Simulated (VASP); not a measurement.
Write the native input for VASP 6.6.1 that does the following.

| Property | Result |
| --- | --- |
| Task | single point |
| Functional | PBE |
| Dispersion | D3(BJ) |
| Potentials or basis | VASP PAW PBE potentials, release 64 (Pb_d, S) |
| Cutoff | 500 eV |
| k mesh | 10 × 10 × 10 |
| Occupations | gaussian, width 0.02 eV |
| Spin | no spin polarisation |
| Dipole correction | no |
| Further INCAR settings | ALGO = Normal; EDIFF = 1e-06; NBANDS = 17 |

The structure of PbS lies in POSCAR:

```
PbS
1.0
    0.0000000000      2.8441181729      2.8441181729
    2.8441181729      0.0000000000      2.8441181729
    2.8441181729      2.8441181729      0.0000000000
Pb S
1 1
Direct
    0.0000000000      0.0000000000      0.0000000000
    0.5000000000      0.5000000000      0.5000000000
```

One way to write it, as run:

INCAR

```
SYSTEM = PbS
PREC = Accurate ; ENCUT = 500
EDIFF = 1E-6 ; ISMEAR = 0
SIGMA = 0.02 ; LREAL = .False.
LASPH = .True. ; NELM = 120
ALGO = Normal ; ISIF = 2
LWAVE = .False. ; LCHARG = .False.
GGA = PE ; IVDW = 12
NBANDS = 17 ; GGA_COMPAT = .False.
```

KPOINTS

```
Automatic mesh
0
Gamma
  10 10 10
  0 0 0
```

Potentials or basis: VASP PAW PBE potentials, release 64 (Pb_d, S).

Launch:

```console
$ cat potpaw_PBE.64/Pb_d/POTCAR potpaw_PBE.64/S/POTCAR > POTCAR
$ mpirun -np 1 vasp_std > vasp.out
```

It gave:

- Pressure: 9.3 GPa
- Band gap on the k mesh: 0.19 eV
- Dispersion energy per atom: -0.394 eV

Caveat: the cell stands under pressure; spin-orbit coupling is left out, which moves the levels of the heavy elements.

Wall time 40 s on 1 thread of Intel Xeon 8481C (shared host), peak memory 0.2 GiB.
